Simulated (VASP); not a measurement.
## C: electric field gradients with LDA

The system is C.

```xyz
2
Lattice="0.0000 1.7858 1.7858 1.7858 0.0000 1.7858 1.7858 1.7858 0.0000" Properties=species:S:1:pos:R:3 pbc="T T T"
C     0.0000    0.0000    0.0000
C     0.8929    0.8929    0.8929
```

```json
{
 "Program": "VASP 6.6.1",
 "Task": "electric field gradients",
 "Functional": "LDA",
 "Potentials or basis": "VASP PAW LDA potentials, release 64 (C)",
 "Cutoff": "520 eV",
 "k mesh": "13 × 13 × 13",
 "Occupations": "fermi-dirac, width 0.05 eV",
 "Spin": "no spin polarisation",
 "Dipole correction": "no",
 "Further INCAR settings": "ALGO = Normal; EDIFF = 1e-08; NBANDS = 11"
}
```

```
Pressure               : -13.3 GPa
Band gap on the k mesh : 4.10 eV, indirect (least direct gap 5.53 eV)
```

Levels at points of the mesh, in eV from the valence-band top:
| k point | band 1 | band 2 | band 3 | band 4 | band 5 | band 6 | band 7 | band 8 |
| --- | --- | --- | --- | --- | --- | --- | --- | --- |
| (0.00, 0.00, 0.00) | -21.26 | 0.00 | 0.00 | 0.00 | 5.53 | 5.53 | 5.53 | 13.46 |

Wall time 13 s on 1 thread of AMD EPYC 7R43 64-Core Processor (Zen 3), on a shared host, peak memory 0.08 GiB.

Caveat: without QUAD_EFG the Cq values of the log hold for a quadrupole moment of 1 mb, not for the nuclei. LDA gaps usually lie below the measured ones, often by a third to a half.
